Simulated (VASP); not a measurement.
# Ti (P6/mmm) in VASP: a series of runs

The runs below take Ti through relaxation of cell and atoms, with PBEsol.

All numbers are computed with VASP 6.6.1; they aren't measurements. Logs are shortened: lines on timing, memory, paths and dates and some standing lists are left out, and cuts for length are marked.

### Step 1. The cell of the first run

Symmetry: P6/mmm, No. 191, hexagonal system. The conventional cell has a = 4.600 Å, b = 4.600 Å, c = 2.820 Å, α = 90.00°, β = 90.00°, γ = 120.00°. Ti (site symmetry 6/mmm) has 14 Ti at 2.82 to 3.01 Å within 3.7 Å. Within 3.5 Å of Ti (site symmetry -6m2) lie 11 Ti at 2.66 to 3.01 Å.

This isn't the form of Ti at room conditions, which is hcp.

### Step 2. Relaxation of cell and atoms, PBEsol, target pressure -2 GPa, at which the enthalpy is minimised

Input file INCAR:

```
SYSTEM = Ti
PREC = Accurate
ENCUT = 600
EDIFF = 1E-6
ISMEAR = -1
SIGMA = 0.05
LREAL = .FALSE.
LASPH = .TRUE.
NELM = 100
ALGO = Normal
ISIF = 3
LWAVE = .FALSE.
LCHARG = .FALSE.
GGA = PS
IBRION = 2
NSW = 80
EDIFFG = -0.01
PSTRESS = -20.0
```

Input file KPOINTS:

```
regular mesh
0
G
  7 7 10
  0 0 0
```

Input file POSCAR:

```
Ti
1.0
    4.6000000000      0.0000000000      0.0000000000
   -2.3000000000      3.9837168574      0.0000000000
    0.0000000000      0.0000000000      2.8200000000
Ti
3
Direct
    0.0000000000      0.0000000000      0.0000000000
    0.3333333333      0.6666666667      0.5000000000
    0.6666666667      0.3333333333      0.5000000000
```

Potentials or basis: VASP PAW PBE potentials, release 64 (Ti_sv).

The run is started by

```console
$ cat potpaw_PBE.64/Ti_sv/POTCAR > POTCAR
$ mpirun -np 1 vasp_std > vasp.out
```

OUTCAR:

```text
SYSTEM = Ti
   PREC = Accurate
   ENCUT = 600
   EDIFF = 1E-6
   ISMEAR = -1
   LREAL = .FALSE.
   LASPH = .TRUE.
   NELM = 100
   ISIF = 3
   GGA = PS
   IBRION = 2
   NSW = 80
   EDIFFG = -0.01
   PSTRESS = -20.0

 ion  position               nearest neighbor table
   1  0.000  0.000  0.000-
   2  0.333  0.667  0.500-   3 2.66   3 2.66   3 2.66
   3  0.667  0.333  0.500-   2 2.66   2 2.66   2 2.66

  LATTYP: Found a hexagonal cell.
 ALAT       =     4.6000000000
 C/A-ratio  =     0.6130434783

  Lattice vectors:

 A1 = (   4.6000000000,   0.0000000000,   0.0000000000)
 A2 = (  -2.3000000000,   3.9837168574,   0.0000000000)
 A3 = (   0.0000000000,   0.0000000000,   2.8200000000)

Analysis of symmetry for initial positions (statically):
=====================================================================
 Subroutine PRICEL returns:
 Original cell was already a primitive cell.

 Routine SETGRP: Setting up the symmetry group for a
 hexagonal supercell.

 Subroutine GETGRP returns: Found 24 space group operations
 (whereof 24 operations were pure point group operations)
 out of a pool of 24 trial point group operations.

The static configuration has the point symmetry D_6h.

Analysis of symmetry for dynamics (positions and initial velocities):
=====================================================================
 Subroutine PRICEL returns:
 Original cell was already a primitive cell.

 Routine SETGRP: Setting up the symmetry group for a
 hexagonal supercell.

 Subroutine GETGRP returns: Found 24 space group operations
 (whereof 24 operations were pure point group operations)
 out of a pool of 24 trial point group operations.

The dynamic configuration has the point symmetry D_6h.

 Subroutine INISYM returns: Found 24 space group operations
 (whereof 24 operations are pure point group operations),
 and found     1 'primitive' translations

----------------------------------------------------------------------------------------

                                     Primitive cell

  volume of cell :      51.6768

  direct lattice vectors                    reciprocal lattice vectors
     4.600000000  0.000000000  0.000000000     0.217391304  0.125510928  0.000000000
    -2.300000000  3.983716857  0.000000000     0.000000000  0.251021856  0.000000000
     0.000000000  0.000000000  2.820000000     0.000000000  0.000000000  0.354609929

[... 90 lines left out ...]
   NFREE  =      1    steps in history (QN), initial steepest desc. (CG)
   ISIF   =      3    stress and relaxation
   ISYM   =      2    0-nonsym 1-usesym 2-fastsym
   POTIM  = 0.5000    time-step for ionic-motion
   TEBEG  =    0.0;   TEEND  =   0.0 temperature during run
   PSTRESS=  -20.0 pullay stress
   NELECT =      36.0000    total number of electrons
   NUPDOWN=      -1.0000    fix difference up-down
   EMIN   =  10.00;   EMAX   =-10.00  energy-range for DOS
   EFERMI =   0.00;   METHOD = LEGACY
   ISMEAR =    -1;   SIGMA  =   0.05  broadening in eV -4-tet -1-fermi 0-gaus
   EFERMI_NEDOS =   21; number of points for ismear=-14 and -15
   IALGO  =     38    algorithm
   IMIX   =      4    mixing-type and parameters
     AMIX     =   0.40;   BMIX     =  1.00
     AMIX_MAG =   1.60;   BMIX_MAG =  1.00
  volume/ion in A,a.u.               =      17.23       116.24
  Fermi-wavevector in a.u.,A,eV,Ry     =   1.451255  2.742475 28.655807  2.106142
  Thomas-Fermi vector in A             =   2.568774
   LORBIT       =      0    0 simple, 1 ext, 2 COOP (PROOUT), +10 PAW based schemes
   GGA     = PS    functional components
   LHFCALC =     F    Hartree Fock is set to
   AEXX    =    0.0000 exact exchange contribution
   IVDW    =     0    specifies the selected vdW correction
   LEPSILON=     F    determine dielectric tensor
   LRPA    =     F    only Hartree local field effects (RPA)
 conjugate gradient relaxation of ions
 non-spin polarized calculation
  energy-cutoff  :      600.00
  volume of cell :       51.68
 maximum number of plane-waves:      1757
 NGX is ok and might be reduce to    40

--------------------------------------- Ionic step        1  -------------------------------------------

 number of electron      35.9999997 magnetization

 Free energy of the ion-electron system (eV)
  ---------------------------------------------------
  ext. energy  EPLUGINS =         0.00000000
  ---------------------------------------------------
  free energy    TOTEN  =       -25.03107216 eV

  energy without entropy =      -25.00820978  energy(sigma->0) =      -25.01964097

------------------------ aborting loop because EDIFF is reached ----------------------------------------

  FORCE on cell =-STRESS in cart. coord.  units (eV):
  Direction    XX          YY          ZZ          XY          YZ          ZX
  --------------------------------------------------------------------------------------
  -------------------------------------------------------------------------------------
  Total       -1.8499034     -1.8499034     -1.2575697      0.0000000      0.0000000     -0.0000000
  in kB      -57.3540678    -57.3540678    -38.9894623      0.0000000      0.0000000     -0.0000000
  external PRESSURE =     -31.2325326 kB  Pullay stress =     -20.0000000 kB
[... 104 lines left out ...]
--------------------------------------- Ionic step        4  -------------------------------------------

 number of electron      35.9999995 magnetization

 Free energy of the ion-electron system (eV)
  ---------------------------------------------------
  ext. energy  EPLUGINS =         0.00000000
  ---------------------------------------------------
  free energy    TOTEN  =       -25.06788990 eV

  energy without entropy =      -25.04496534  energy(sigma->0) =      -25.05642762

 E-fermi :   8.5070     XC(G=0): -11.8197

 val. band max:        8.4909755936   @ k =   0.4286   0.1429   0.3000
 cond. band min:       8.5258757757   @ k =   0.4286   0.1429   0.2000
 fundamental gap:      0.0349001821
 Fermi energy:         8.5069593996

 k-point     1 :       0.0000    0.0000    0.0000
  band No.  band energies     occupation
      1     -48.1006      2.00000
      2     -47.8400      2.00000
      3     -47.6594      2.00000
      4     -24.5268      2.00000
      5     -24.5268      2.00000
      6     -24.4327      2.00000
[... 589 lines left out ...]
     21       9.1470      0.00001
     22       9.5253      0.00000

 [... further k-points ...]

------------------------ aborting loop because EDIFF is reached ----------------------------------------

  FORCE on cell =-STRESS in cart. coord.  units (eV):
  Direction    XX          YY          ZZ          XY          YZ          ZX
  --------------------------------------------------------------------------------------
  -------------------------------------------------------------------------------------
  Total       -0.6247385     -0.6247385     -0.6030418      0.0000000      0.0000000     -0.0000000
  in kB      -19.9639586    -19.9639586    -19.2706279      0.0000000      0.0000000     -0.0000000
  external PRESSURE =       0.2671517 kB  Pullay stress =     -20.0000000 kB
[... 22 lines left out ...]
  energy  without entropy=      -25.0449653441  energy(sigma->0) =      -25.05642762

  enthalpy is  TOTEN    =       -25.6937562088 eV   P V=       -0.6258663078

 reached required accuracy - stopping structural energy minimisation
```

CONTCAR:

```text
Ti
   1.00000000000000
     4.5376390607018244    0.0000000000000000    0.0000000000000000
    -2.2688195303509122    3.9297106997645259   -0.0000000000000000
     0.0000000000000000    0.0000000000000000    2.8117171676324006
  Ti
     3
Direct
     1.0000000000000000    0.0000000000000000    1.0000000000000000
     0.3333333332999970    0.6666666667000030    0.5000000000000000
     0.6666666667000030    0.3333333332999970    0.5000000000000000

  0.00000000E+00  0.00000000E+00  0.00000000E+00
  0.00000000E+00  0.00000000E+00  0.00000000E+00
  0.00000000E+00  0.00000000E+00  0.00000000E+00
```

Wall time 3.3 min (1 thread of Intel Xeon Platinum 8559C (Emerald Rapids), shared host); peak memory 0.22 GiB.

What came out:

```yaml
Free_energy: -25.0679 eV
Relaxed_volume: 16.71 Å³/atom
Relaxed_cell: a = 4.538 Å, b = 4.538 Å, c = 2.812 Å, α = 90.00°, β = 90.00°, γ = 120.00°
Space_group_after_relaxing_to_0.1_Å: P6/mmm (No. 191)
Energy_change_on_relaxing_the_run_minimises_the_enthalpy: -12.3 meV/atom
Ionic_steps: 4
Pressure_after_relaxing: -2.0 GPa
Band_gap_on_the_k_mesh: zero (bands 18 and 19 overlap by 0.28 eV)
```

Step by step:
```
step  energy change (eV)  largest force (eV/Å)  pressure (GPa)  volume (Å³)
   1              0.0000                0.0000           -5.12        51.68
   2             -0.0421                0.0000            0.20        49.20
   3             -0.0369                0.0000           -1.87        50.09
   4             -0.0368                0.0000           -1.97        50.14
```

Final structure:
```xyz
3
Lattice="4.5376 0.0000 0.0000 -2.2688 3.9297 0.0000 0.0000 0.0000 2.8117" Properties=species:S:1:pos:R:3 pbc="T T T"
Ti    4.5376    0.0000    2.8117
Ti    0.0000    2.6198    1.4059
Ti    2.2688    1.3099    1.4059
```

Caveat: the cell is relaxed towards a set pressure, so the run minimises the enthalpy, not the energy; the PAW data sets were made with another functional, which shifts forces and pressure a little.

### Step 3. Relaxation of cell and atoms, PBEsol

Input file INCAR:

```
SYSTEM = Ti
ALGO = Normal
EDIFF = 1E-6
EDIFFG = -0.01
ENCUT = 600
GGA = PS
IBRION = 2
ISIF = 3
ISMEAR = -1
LASPH = .True.
LCHARG = .False.
LREAL = .False.
LWAVE = .False.
NELM = 80
NSW = 80
PREC = Accurate
SIGMA = 0.05
```

Input file KPOINTS:

```
k-points
0
Gamma
  7 7 10
  0 0 0
```

POSCAR is that of step 2.

Potentials or basis: VASP PAW PBE potentials, release 64 (Ti_sv).

The run is started by

```console
$ cat potpaw_PBE.64/Ti_sv/POTCAR > POTCAR
$ mpirun -np 1 vasp_std > vasp.out
```

Run time: 5.9 min. Hardware: 1 thread of Intel Xeon Platinum 8559C (Emerald Rapids), shared host; peak memory 0.22 GiB.

It converged, with:

* Free energy: -25.0733 eV
* Relaxed volume: 16.44 Å³/atom
* Relaxed cell: a = 4.511 Å, b = 4.511 Å, c = 2.798 Å, α = 90.00°, β = 90.00°, γ = 120.00°
* Space group after relaxing (to 0.1 Å): P6/mmm (No. 191)
* Energy gained by relaxing: 14.1 meV/atom
* Ionic steps: 9
* Pressure after relaxing: 0.0 GPa
* Band gap on the k mesh: zero (bands 18 and 19 overlap by 0.30 eV)

The path:
| step | energy change (eV) | largest force (eV/Å) | pressure (GPa) | volume (Å³) |
| --- | --- | --- | --- | --- |
| 1 | 0.0000 | 0.0000 | -5.12 | 51.68 |
| 2 | -0.0213 | 0.0000 | 4.22 | 47.66 |
| 3 | -0.0415 | 0.0000 | 0.07 | 49.26 |
| 4 | -0.0415 | 0.0000 | 0.18 | 49.21 |
| 5 | -0.0422 | 0.0000 | 0.13 | 49.23 |
| 6 | -0.0422 | 0.0000 | 0.12 | 49.24 |
| 7 | -0.0422 | 0.0000 | 0.11 | 49.24 |
| 8 | -0.0422 | 0.0000 | 0.11 | 49.24 |
| 9 | -0.0422 | 0.0000 | -0.03 | 49.31 |

Final structure:
```
CELL_PARAMETERS angstrom
4.51108 0.00000 0.00000
-2.25554 3.90671 0.00000
0.00000 0.00000 2.79787
ATOMIC_POSITIONS crystal
Ti 0.00000 0.00000 0.00000
Ti 0.33333 0.66667 0.50000
Ti 0.66667 0.33333 0.50000
```

Levels at points of the mesh, in eV from the Fermi level:
```
           k point  band 16  band 17  band 18  band 19  band 20  band 21
(0.00, 0.00, 0.00)    -0.72    -0.62    -0.62    -0.02     0.71     1.34
(0.00, 0.00, 0.50)    -1.74    -1.71    -1.71     1.09     1.09     1.30
```

Caveat: the PAW data sets were made with another functional, which shifts forces and pressure a little.

### Step 4. Relaxation of cell and atoms, PBEsol, target pressure 2 GPa, at which the enthalpy is minimised

Input file INCAR:

```
PREC     = Accurate       # precision mode
ENCUT    = 600            # plane-wave cutoff, eV
EDIFF    = 1E-6           # SCF threshold, eV
ISMEAR   = -1             # smearing method
SIGMA    = 0.05           # smearing width, eV
LREAL    = F              # projectors in reciprocal space
LASPH    = T              # aspherical terms in the spheres
NELM     = 100            # most SCF steps
ALGO     = Normal         # electronic algorithm
ISIF     = 3              # what is computed and relaxed
LWAVE    = F              # write WAVECAR
LCHARG   = F              # write CHGCAR
GGA      = PS             # functional
IBRION   = 2              # ionic algorithm
NSW      = 80             # ionic steps
EDIFFG   = -0.01          # ionic threshold
PSTRESS  = 20.0
```

Input file KPOINTS:

```
regular mesh
0
Gamma
  7 7 10
```

POSCAR is that of step 3.

The run is started by

```console
$ cat potpaw_PBE.64/Ti_sv/POTCAR > POTCAR
$ mpirun -np 1 vasp_std > vasp.out
```

Run time: 4.7 min. Hardware: 1 thread of Intel Xeon Platinum 8559C (Emerald Rapids), shared host; peak memory 0.22 GiB.

Results (log left out):

```yaml
Free_energy: -25.0688 eV
Relaxed_volume: 16.17 Å³/atom
Relaxed_cell: a = 4.486 Å, b = 4.486 Å, c = 2.784 Å, α = 90.00°, β = 90.00°, γ = 120.00°
Space_group_after_relaxing_to_0.1_Å: P6/mmm (No. 191)
Energy_change_on_relaxing_the_run_minimises_the_enthalpy: -12.6 meV/atom
Ionic_steps: 9
Pressure_after_relaxing: 2.0 GPa
Band_gap_on_the_k_mesh: zero (bands 18 and 19 overlap by 0.31 eV)
```

The path:
```
step  energy change (eV)  largest force (eV/Å)  pressure (GPa)  volume (Å³)
   1              0.0000                0.0000           -5.12        51.68
   2              0.0395                0.0000            8.78        46.16
   3             -0.0363                0.0000            2.03        48.48
   4             -0.0355                0.0000            2.17        48.42
   5             -0.0366                0.0000            2.15        48.43
   6             -0.0366                0.0000            2.14        48.43
   7             -0.0366                0.0000            2.13        48.43
   8             -0.0366                0.0000            2.13        48.43
   9             -0.0377                0.0000            1.96        48.52
```

Final structure:
```
CELL_PARAMETERS angstrom
4.48595 0.00000 0.00000
-2.24297 3.88494 0.00000
0.00000 0.00000 2.78398
ATOMIC_POSITIONS crystal
Ti 0.00000 0.00000 0.00000
Ti 0.33333 0.66667 0.50000
Ti 0.66667 0.33333 0.50000
```

Levels at points of the mesh, in eV from the Fermi level:
| k point | band 15 | band 16 | band 17 | band 18 | band 19 | band 20 | band 21 | band 22 |
| --- | --- | --- | --- | --- | --- | --- | --- | --- |
| (0.00, 0.00, 0.00) | -0.72 | -0.72 | -0.62 | -0.62 | -0.01 | 0.72 | 1.36 | 1.36 |
| (0.00, 0.00, 0.50) | -2.23 | -1.75 | -1.75 | -1.73 | 1.11 | 1.11 | 1.33 | 1.33 |

Caveat: the cell is relaxed towards a set pressure, so the run minimises the enthalpy, not the energy; the PAW data sets were made with another functional, which shifts forces and pressure a little.

### Step 5. Relaxation of cell and atoms, PBEsol, target pressure 5 GPa, at which the enthalpy is minimised

Edit INCAR of step 4 so:

```diff
@@ -7,3 +7,3 @@
 LASPH    = T              # aspherical terms in the spheres
-NELM     = 100            # most SCF steps
+NELM     = 80             # most SCF steps
 ALGO     = Normal         # electronic algorithm
@@ -16,2 +16,2 @@
 EDIFFG   = -0.01          # ionic threshold
-PSTRESS  = 20.0
+PSTRESS  = 50.0
```

Input file KPOINTS:

```
Automatic mesh
0
Gamma
  7 7 10
```

POSCAR is that of step 4.

The run is started by

```console
$ cat potpaw_PBE.64/Ti_sv/POTCAR > POTCAR
$ mpirun -np 1 vasp_std > vasp.out
```

It took 6.2 min on 1 thread of Intel Xeon Platinum 8559C (Emerald Rapids), shared host; peak memory 0.22 GiB.

The run converged. Its results:

- Free energy: -25.0456 eV
- Relaxed volume: 15.81 Å³/atom
- Relaxed cell: a = 4.451 Å, b = 4.451 Å, c = 2.764 Å, α = 90.00°, β = 90.00°, γ = 120.00°
- Space group after relaxing (to 0.1 Å): P6/mmm (No. 191)
- Energy change on relaxing (the run minimises the enthalpy): -4.8 meV/atom
- Ionic steps: 9
- Pressure after relaxing: 5.0 GPa
- Band gap on the k mesh: zero (bands 18 and 19 overlap by 0.34 eV)

The path:
| step | energy change (eV) | largest force (eV/Å) | pressure (GPa) | volume (Å³) |
| --- | --- | --- | --- | --- |
| 1 | 0.0000 | 0.0000 | -5.12 | 51.68 |
| 2 | 0.2127 | 0.0000 | 16.69 | 43.96 |
| 3 | -0.0133 | 0.0000 | 4.94 | 47.42 |
| 4 | -0.0107 | 0.0000 | 5.17 | 47.34 |
| 5 | -0.0122 | 0.0000 | 5.13 | 47.35 |
| 6 | -0.0122 | 0.0000 | 5.13 | 47.35 |
| 7 | -0.0122 | 0.0000 | 5.12 | 47.35 |
| 8 | -0.0122 | 0.0000 | 5.12 | 47.35 |
| 9 | -0.0145 | 0.0000 | 4.95 | 47.42 |

Final structure:
```
Ti
1.0
     4.45064    0.00000    0.00000
    -2.22532    3.85437    0.00000
     0.00000    0.00000    2.76440
Ti
3
Direct
  0.00000 0.00000 0.00000
  0.33333 0.66667 0.50000
  0.66667 0.33333 0.50000
```

Levels at points of the mesh, in eV from the Fermi level:
```
           k point  band 16  band 17  band 18  band 19  band 20  band 21
(0.00, 0.00, 0.00)    -0.72    -0.63    -0.63     0.00     0.74     1.38
(0.00, 0.00, 0.50)    -1.81    -1.81    -1.73     1.13     1.13     1.36
```

Caveat: the cell is relaxed towards a set pressure, so the run minimises the enthalpy, not the energy; the PAW data sets were made with another functional, which shifts forces and pressure a little.

### Step 6. Overview

| cell | gap on the mesh (eV) | pressure (GPa) |
| --- | --- | --- |
| relaxed to -2 GPa | none | -2.0 |
| relaxed | none | 0.0 |
| relaxed to 2 GPa | none | 2.0 |
| relaxed to 5 GPa | none | 5.0 |

Alike in all rows: task relaxation of cell and atoms; level PBEsol; potentials or basis VASP PAW PBE potentials, release 64 (Ti_sv); no spin polarisation; k mesh 7 × 7 × 10; cutoff (eV) 600; smearing fermi-dirac 0.05 eV.

Caveats: the PAW data sets were made with another functional, which shifts forces and pressure a little; the cell is relaxed towards a set pressure, so the run minimises the enthalpy, not the energy (at least some runs).

Total energies depend on the potentials used, so only differences within one code and one set of settings carry meaning.

The gap in the log of VASP goes by the Fermi energy; the results here count the filled bands.